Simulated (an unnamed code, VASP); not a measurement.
SiO2 in VASP and in the unnamed code

Contents of INCAR:

```
PREC     = Accurate       # precision mode
ENCUT    = 600            # plane-wave cutoff, eV
EDIFF    = 1E-6           # SCF threshold, eV
ISMEAR   = 0              # smearing method
SIGMA    = 0.05           # smearing width, eV
LREAL    = False          # projectors in reciprocal space
LASPH    = True           # aspherical terms in the spheres
NELM     = 120            # most SCF steps
ALGO     = Normal         # electronic algorithm
ISIF     = 2              # what is computed and relaxed
LWAVE    = False          # write WAVECAR
LCHARG   = False          # write CHGCAR
GGA      = PE             # functional
NBANDS   = 34             # bands
GGA_COMPAT= False
```

KPOINTS

```
regular mesh
0
Gamma
  6 6 4
```

POSCAR

```
SiO2
1.0
    4.4546503895     -2.5717742552      0.0000978116
    4.4546503895      2.5717742552      0.0000978116
    0.0001242236      0.0000000000      5.6450291800
Si O
3 6
Direct
    0.4761249469      0.0001220480      0.1666680772
    0.5236816441      0.4763183559      0.5000000000
    0.9998779520      0.5238750531      0.8333319228
    0.2561718722      0.5856621008      0.7058179218
    0.8417709284      0.4144760986      0.6275210758
    0.5855239014      0.1582290716      0.3724789242
    0.1579912293      0.2564303736      0.0392106703
    0.4143378992      0.7438281278      0.2941820782
    0.7435696264      0.8420087707      0.9607893297
```

Input for the unnamed code:

```yaml
crystal:
  lattice:
    - [4.4546503895, -2.5717742552, 9.78116e-05]
    - [4.4546503895, 2.5717742552, 9.78116e-05]
    - [0.0001242236, 0.0, 5.64502918]
  atoms:
    - { symbol: Si, position: [0.4761249469, 0.000122048, 0.1666680772] }
    - { symbol: Si, position: [0.5236816441, 0.4763183559, 0.5] }
    - { symbol: Si, position: [0.999877952, 0.5238750531, 0.8333319228] }
    - { symbol: O, position: [0.2561718722, 0.5856621008, 0.7058179218] }
    - { symbol: O, position: [0.8417709284, 0.4144760986, 0.6275210758] }
    - { symbol: O, position: [0.5855239014, 0.1582290716, 0.3724789242] }
    - { symbol: O, position: [0.1579912293, 0.2564303736, 0.0392106703] }
    - { symbol: O, position: [0.4143378992, 0.7438281278, 0.2941820782] }
    - { symbol: O, position: [0.7435696264, 0.8420087707, 0.9607893297] }
basis:
  ecutwfc: 420
kpoints:
  mp_grid: { grid: [6, 6, 4] }
hamiltonian:
  xc: pbe
scf:
  occupations: { method: gaussian, width: 0.05 }
output:
  forces: true
  stress: true
  eigenvalues: true
```

Change from the starting cell: strain +0.025 along x and y, +0.025 along z, atoms carried along.

Alike in both runs: task single point; functional PBE; k mesh 6 × 6 × 4; occupations gaussian, width 0.05 eV; no spin polarisation.

|  | VASP | unnamed code |
| --- | --- | --- |
| version | VASP 6.6.1 | unnamed code |
| potentials or method | VASP PAW PBE potentials, release 64 (Si, O), cutoff 600 eV | scalar-relativistic, plane waves, PAW |
| valence electrons in the cell | 48 | 48 |

|  | VASP | unnamed code | unnamed code less VASP |
| --- | --- | --- | --- |
| gap on the k mesh at the Fermi level (eV) | 5.08 | 5.08 | +0.005 |
| least direct gap on the mesh (eV) | 5.37 | 5.37 | +0.003 |
| pressure (GPa) | -11.5 | -11.3 | +0.19 |
| traceless stress, the component that is largest in VASP (GPa) | -0.08 | -0.10 | -0.021 |
| rms of the force components (eV/Å) | 0.299 | 0.294 | -0.0050 |

Atom by atom the forces differ by 0.006 eV/Å (rms over components). With one functional, cell and mesh, what is left measures potentials, basis and numerics.

How long it took:

- unnamed code: 9.8 s of wall time on 2 threads of an Arm Neoverse V1, started by `dft run input.yaml --threads 2 --pin off --max-ram 5120MiB --backend cpu --events-out ev --progress --plain --runs-dir out`.

Each run was timed once on a shared host, so it is rough. A run may also have computed things that aren't shown. The unnamed code was a development build.
